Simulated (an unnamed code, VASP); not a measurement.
Two plane-wave programs on Y

```
CELL_PARAMETERS angstrom
3.62337 0.00000 0.00000
-1.81169 3.13793 0.00000
0.00000 0.00000 5.69285
ATOMIC_POSITIONS crystal
Y 0.33333 0.66667 0.25000
Y 0.66666 0.33333 0.75000
```

Alike in both runs: task single point; functional r2SCAN; k mesh 11 × 11 × 6; no spin polarisation.

```csv
,VASP,unnamed code
version,VASP 6.6.1,unnamed code
potentials or method,"VASP PAW PBE potentials, release 64 (Y_sv)",PAW plane waves
plane-wave cutoff (eV),550,500
occupations,"fermi-dirac, width 0.1 eV",fermi-dirac
valence electrons in the cell,22,22
```

|  | VASP | unnamed code | unnamed code less VASP |
| --- | --- | --- | --- |
| pressure (GPa) | 1.6 | 1.5 | -0.09 |
| traceless stress, the component that is largest in VASP (GPa) | -0.51 | -0.52 | -0.008 |

VASP's potentials were made for PBE, not for r2SCAN. The unnamed code's warnings: structure snapped to symmetry.
